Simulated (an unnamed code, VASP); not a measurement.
# One calculation of Sb, two programs

```
CELL_PARAMETERS angstrom
3.04158 0.00000 0.00000
0.00000 3.04158 0.00000
0.00000 0.00000 3.04158
ATOMIC_POSITIONS crystal
Sb 0.00000 0.00000 0.00000
```

Alike in both runs: functional LDA; k mesh 14 × 14 × 14; occupations gaussian, width 0.1 eV; no spin polarisation.

The unnamed code relaxed the structure, and its values are those at the end. VASP's run is a single point on that final structure, the one shown.

|  | VASP | unnamed code |
| --- | --- | --- |
| version | VASP 6.6.1 | unnamed code |
| potentials or method | VASP PAW LDA potentials, release 64 (Sb), cutoff 500 eV | scalar-relativistic, plane waves, PAW |
| valence electrons in the cell | 5 | 15 |

|  | VASP | unnamed code | unnamed code less VASP |
| --- | --- | --- | --- |
| gap on the k mesh at the Fermi level (eV) | none | none | - |
| pressure (GPa) | 0.2 | 0.0 | -0.22 |

LDA's correlation is that of Perdew and Zunger in VASP and of Perdew and Wang (1992) in the unnamed code. A gap of «none» marks a metal or a gap that the smearing closes. VASP's potentials hold 5 valence electrons a cell and the unnamed code's 15, so a difference there can come from the potentials and not from the codes.

Neither program's run includes spin-orbit coupling.

Run times:

|  | unnamed code | VASP |
| --- | --- | --- |
| wall time | 3.4 s | not given |
| run on | 4 threads | 1 core |
| processor | AMD EPYC 7R43 (Zen 3) | Intel Xeon 6975P-C (Granite Rapids) |
| launch command | `dft run input.yaml --threads 4 --pin off --max-ram 10240MiB --backend cpu --events-out ev --progress --plain --runs-dir out` | `mpirun -np 1 vasp_std > vasp.out` |

Each time is that of a single run on a shared host, so it is rough. The unnamed code's time covers its whole relaxation, of 5 steps. The unnamed code was a development build. These times show the scale of the cost.
